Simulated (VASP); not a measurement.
# HCl (Imm2) in VASP: notebook

HCl is run at these levels: PBEsol; tasks: single point.

All numbers are computed with VASP 6.6.1; they aren't measurements. Logs are shortened: lines on timing, memory, paths and dates and some standing lists are left out, and cuts for length are marked.

### 1 The cell of the first run

Symmetry: Imm2, No. 44, orthorhombic system. The conventional cell has a = 3.929 Å, b = 3.941 Å, c = 5.256 Å, α = 90.00°, β = 90.00°, γ = 90.00°. H (site symmetry mm2) has 1 Cl at 1.30 Å within 1.7 Å. Cl (site symmetry mm2) has 1 H at 1.30 Å within 1.7 Å.

### 2 Single point, PBEsol

The input, INCAR:

```
PREC     = Accurate       # precision mode
ENCUT    = 520            # plane-wave cutoff, eV
EDIFF    = 1E-6           # SCF threshold, eV
ISMEAR   = 0              # smearing method
SIGMA    = 0.02           # smearing width, eV
LREAL    = False          # projectors in reciprocal space
LASPH    = True           # aspherical terms in the spheres
NELM     = 100            # most SCF steps
ALGO     = Normal         # electronic algorithm
ISIF     = 2              # what is computed and relaxed
LWAVE    = False          # write WAVECAR
LCHARG   = False          # write CHGCAR
GGA      = PS             # functional
NBANDS   = 11             # bands
```

The input, KPOINTS:

```
Automatic mesh
0
Gamma
  8 8 8
```

The input, POSCAR:

```
HCl
1.0
   -1.9644076215      1.9706175725      2.6281560962
    1.9644076215     -1.9706175725      2.6281560962
    1.9644076215      1.9706175725     -2.6281560962
H Cl
1 1
Direct
    0.7104031446      0.7104031446      0.0000000000
    0.9575968554      0.9575968554      0.0000000000
```

Potentials or basis: VASP PAW PBE potentials, release 64 (H, Cl).

Command:

```bash
$ cat potpaw_PBE.64/H/POTCAR potpaw_PBE.64/Cl/POTCAR > POTCAR
$ mpirun -np 1 vasp_std > vasp.out
```

OUTCAR:

```text
PREC = Accurate
   ENCUT = 520
   EDIFF = 1E-6
   ISMEAR = 0
   LREAL = False
   LASPH = True
   NELM = 100
   ISIF = 2
   GGA = PS

 ion  position               nearest neighbor table
   1  0.710  0.710  0.000-   2 1.30
   2  0.958  0.958  0.000-   1 1.30

  LATTYP: Found a body centered orthorhombic cell.
 ALAT       =     3.9288152430
 B/A-ratio  =     1.0031612334
 C/A-ratio  =     1.3378873445

  Lattice vectors:

 A1 = (  -1.9644076215,   1.9706175725,   2.6281560962)
 A2 = (   1.9644076215,  -1.9706175725,   2.6281560962)
 A3 = (   1.9644076215,   1.9706175725,  -2.6281560962)

Analysis of symmetry for initial positions (statically):
=====================================================================
 Subroutine PRICEL returns:
 Original cell was already a primitive cell.

 Routine SETGRP: Setting up the symmetry group for a
 body centered orthorhombic supercell.

 Subroutine GETGRP returns: Found  4 space group operations
 (whereof  4 operations were pure point group operations)
 out of a pool of  8 trial point group operations.

The static configuration has the point symmetry C_2v.

Analysis of symmetry for dynamics (positions and initial velocities):
=====================================================================
 Subroutine PRICEL returns:
 Original cell was already a primitive cell.

 Routine SETGRP: Setting up the symmetry group for a
 body centered orthorhombic supercell.

 Subroutine GETGRP returns: Found  4 space group operations
 (whereof  4 operations were pure point group operations)
 out of a pool of  8 trial point group operations.

The dynamic configuration has the point symmetry C_2v.

 Subroutine INISYM returns: Found  4 space group operations
 (whereof  4 operations are pure point group operations),
 and found     1 'primitive' translations

----------------------------------------------------------------------------------------

                                     Primitive cell

  volume of cell :      40.6954

  direct lattice vectors                    reciprocal lattice vectors
    -1.964407621  1.970617572  2.628156096     0.000000000  0.253727566  0.190247452
     1.964407621 -1.970617572  2.628156096     0.254529658  0.000000000  0.190247452
     1.964407621  1.970617572 -2.628156096     0.254529658  0.253727566  0.000000000

  length of vectors
     3.827458084  3.827458084  3.827458084     0.317130526  0.317772623  0.359392577

  position of ions in fractional coordinates (direct lattice)
     0.710403145  0.710403145  0.000000000
[... 86 lines left out ...]
   POTIM  = 0.5000    time-step for ionic-motion
   TEBEG  =    0.0;   TEEND  =   0.0 temperature during run
   PSTRESS=    0.0 pullay stress
   NELECT =       8.0000    total number of electrons
   NUPDOWN=      -1.0000    fix difference up-down
   EMIN   =  10.00;   EMAX   =-10.00  energy-range for DOS
   EFERMI =   0.00;   METHOD = LEGACY
   ISMEAR =     0;   SIGMA  =   0.02  broadening in eV -4-tet -1-fermi 0-gaus
   EFERMI_NEDOS =   21; number of points for ismear=-14 and -15
   IALGO  =     38    algorithm
   IMIX   =      4    mixing-type and parameters
     AMIX     =   0.40;   BMIX     =  1.00
     AMIX_MAG =   1.60;   BMIX_MAG =  1.00
  volume/ion in A,a.u.               =      20.35       137.31
  Fermi-wavevector in a.u.,A,eV,Ry     =   0.951897  1.798824 12.328337  0.906107
  Thomas-Fermi vector in A             =   2.080409
   LORBIT       =      0    0 simple, 1 ext, 2 COOP (PROOUT), +10 PAW based schemes
   GGA     = PS    functional components
   LHFCALC =     F    Hartree Fock is set to
   AEXX    =    0.0000 exact exchange contribution
   IVDW    =     0    specifies the selected vdW correction
   LEPSILON=     F    determine dielectric tensor
   LRPA    =     F    only Hartree local field effects (RPA)
 non-spin polarized calculation
 Gauss-broadening in eV      SIGMA  =   0.02
  energy-cutoff  :      520.00
  volume of cell :       40.70
 maximum number of plane-waves:      1118
   NGX = 15   NGY = 15   NGZ = 15

 number of electron       7.9999999 magnetization

 Free energy of the ion-electron system (eV)
  ---------------------------------------------------
  ext. energy  EPLUGINS =         0.00000000
  ---------------------------------------------------
  free energy    TOTEN  =        -6.22514443 eV

  energy without entropy =       -6.22514443  energy(sigma->0) =       -6.22514443

 E-fermi :  -2.3511     XC(G=0):  -7.2334

 val. band max:       -2.4398614077   @ k =   0.0000   0.0000   0.0000
 cond. band min:       2.6470295793   @ k =   0.0000   0.0000   0.0000
 fundamental gap:      5.0868909870
 Fermi energy:        -2.3511067741

 k-point     1 :       0.0000    0.0000    0.0000
  band No.  band energies     occupation
      1     -16.5434      2.00000
      2      -6.0751      2.00000
      3      -2.4471      2.00000
      4      -2.4399      2.00000
      5       2.6470      0.00000
      6       7.9464      0.00000
      7       9.3664      0.00000
      8       9.4045      0.00000
      9      10.9076      0.00000
     10      12.5192      0.00000
     11      14.3635      0.00000
[... 309 lines left out ...]
 k-point    24 :       0.2500    0.3750    0.0000
  band No.  band energies     occupation
      1     -16.1648      2.00000
      2      -6.8873      2.00000
      3      -3.5851      2.00000
      4      -3.1200      2.00000
      5       4.7647      0.00000
      6       7.2779      0.00000
      7       8.6656      0.00000
      8       8.8505      0.00000
      9      12.9939      0.00000
     10      13.5525      0.00000
     11      15.9926      0.00000

 [... further k-points ...]

------------------------ aborting loop because EDIFF is reached ----------------------------------------

  FORCE on cell =-STRESS in cart. coord.  units (eV):
  Direction    XX          YY          ZZ          XY          YZ          ZX
  --------------------------------------------------------------------------------------
  -------------------------------------------------------------------------------------
  Total       -0.0254034     -0.0314991     -0.1368868      0.0000000      0.0000000      0.0000000
  in kB       -1.0001308     -1.2401195     -5.3892337      0.0000000      0.0000000      0.0000000
  external PRESSURE =      -2.5431613 kB  Pullay stress =       0.0000000 kB

 VOLUME and BASIS-vectors are now :
 -----------------------------------------------------------------------------
  energy-cutoff  :      520.00
  volume of cell :       40.70
      direct lattice vectors                 reciprocal lattice vectors
    -1.964407621  1.970617572  2.628156096     0.000000000  0.253727566  0.190247452
     1.964407621 -1.970617572  2.628156096     0.254529658  0.000000000  0.190247452
     1.964407621  1.970617572 -2.628156096     0.254529658  0.253727566  0.000000000

 POSITION                                       TOTAL-FORCE (eV/Angst)
 -----------------------------------------------------------------------------------
      0.00000      0.00000      3.73410         0.000000     -0.000000      0.102738
      0.00000      0.00000      5.03343        -0.000000      0.000000     -0.102738
 -----------------------------------------------------------------------------------
    total drift:                               -0.000002     -0.000002      0.000293

  FREE ENERGIE OF THE ION-ELECTRON SYSTEM (eV)
  ---------------------------------------------------
  free  energy   TOTEN  =        -6.2251444311 eV

  energy  without entropy=       -6.2251444311  energy(sigma->0) =       -6.22514443
```

OSZICAR:

```text
N       E                     dE             d eps       ncg     rms          rms(c)
DAV:   1     0.243968883984E+02    0.24397E+02   -0.32676E+03  2098   0.574E+02
DAV:   2    -0.474479294750E+01   -0.29142E+02   -0.28198E+02  2656   0.108E+02
DAV:   3    -0.633539472734E+01   -0.15906E+01   -0.15882E+01  2579   0.252E+01
DAV:   4    -0.634548025984E+01   -0.10086E-01   -0.10085E-01  2495   0.247E+00
DAV:   5    -0.634558246983E+01   -0.10221E-03   -0.10221E-03  2647   0.248E-01    0.741E+00
DAV:   6    -0.624055611234E+01    0.10503E+00   -0.16568E-01  2354   0.189E+00    0.428E+00
DAV:   7    -0.622424464496E+01    0.16311E-01   -0.10227E-01  2448   0.160E+00    0.967E-01
DAV:   8    -0.622492973606E+01   -0.68509E-03   -0.85400E-03  2321   0.530E-01    0.191E-01
DAV:   9    -0.622507236831E+01   -0.14263E-03   -0.42288E-04  2491   0.131E-01    0.554E-02
DAV:  10    -0.622513588580E+01   -0.63517E-04   -0.88398E-05  2396   0.514E-02    0.998E-03
DAV:  11    -0.622514121832E+01   -0.53325E-05   -0.63515E-06  2592   0.147E-02    0.141E-02
DAV:  12    -0.622514282760E+01   -0.16093E-05   -0.85885E-07  2357   0.577E-03    0.246E-03
DAV:  13    -0.622514439633E+01   -0.15687E-05   -0.16537E-06  2362   0.751E-03    0.140E-03
DAV:  14    -0.622514443107E+01   -0.34738E-07   -0.37792E-08  1819   0.128E-03
   1 F= -.62251444E+01 E0= -.62251444E+01  d E =-.638529E-13
```

It took 24 s on 1 thread of Intel Xeon Platinum 8488C (Sapphire Rapids), shared host; peak memory 0.17 GiB.

Results:

```yaml
Free_energy: -6.2251 eV
Pressure: -0.3 GPa
Largest_force: 0.103 eV/Å
Band_gap_on_the_k_mesh: 5.09 eV, direct
```

Forces on the atoms (eV/Å):
```
H    0.000  0.000  0.103
Cl   0.000  0.000 -0.103
```

Caveat: the PAW data sets were made with another functional, which shifts forces and pressure a little.

### 3 Single point, PBEsol

The input, INCAR:

```
SYSTEM = HCl
PREC = Accurate
ENCUT = 520
EDIFF = 1E-6
ISMEAR = 0
SIGMA = 0.02
LREAL = .FALSE.
LASPH = .TRUE.
NELM = 100
ALGO = Normal
ISIF = 2
LWAVE = .FALSE.
LCHARG = .TRUE.
GGA = PS
LELF = .TRUE.
LVHAR = .TRUE.
NBANDS = 11
```

The input, KPOINTS:

```
regular mesh
0
G
  8 8 8
  0 0 0
```

POSCAR is that of step 2.

Potentials or basis: VASP PAW PBE potentials, release 64 (H, Cl).

Command:

```bash
$ cat potpaw_PBE.64/H/POTCAR potpaw_PBE.64/Cl/POTCAR > POTCAR
$ mpirun -np 1 vasp_std > vasp.out
```

Run time: 19 s. Hardware: 1 thread of Intel Xeon Platinum 8488C (Sapphire Rapids), shared host; peak memory 0.17 GiB.

Results (log left out):

| Property | Result |
| --- | --- |
| Free energy | -6.2251 eV |
| Pressure | -0.3 GPa |
| Largest force | 0.103 eV/Å |
| Band gap on the k mesh | 5.09 eV, direct |

Forces in eV/Å, atoms in the order of the input:
```
H    0.000  0.000  0.103
Cl   0.000  0.000 -0.103
```

Stress tensor (GPa, compression positive):
```
-0.10  0.00  0.00
 0.00 -0.12  0.00
 0.00  0.00 -0.54
```

Levels at points of the mesh, in eV from the valence-band top:
```
           k point  band 1  band 2  band 3  band 4  band 5  band 6  band 7  band 8
(0.00, 0.00, 0.00)  -14.10   -3.64   -0.01    0.00    5.09   10.39   11.81   11.84
(0.50, 0.00, 0.00)  -13.78   -4.50   -1.02   -0.29    7.26    9.00   11.16   11.64
(0.00, 0.50, 0.00)  -13.77   -4.50   -1.02   -0.29    7.26    8.99   11.17   11.60
(0.50, 0.50, 0.00)  -13.71   -4.18   -1.72   -0.45    5.91    9.14   12.69   13.10
(0.50, 0.50, 0.50)  -13.60   -4.97   -0.76   -0.75    5.57    9.63   12.59   15.86
```

Caveat: the PAW data sets were made with another functional, which shifts forces and pressure a little. A k mesh can miss the band edges.
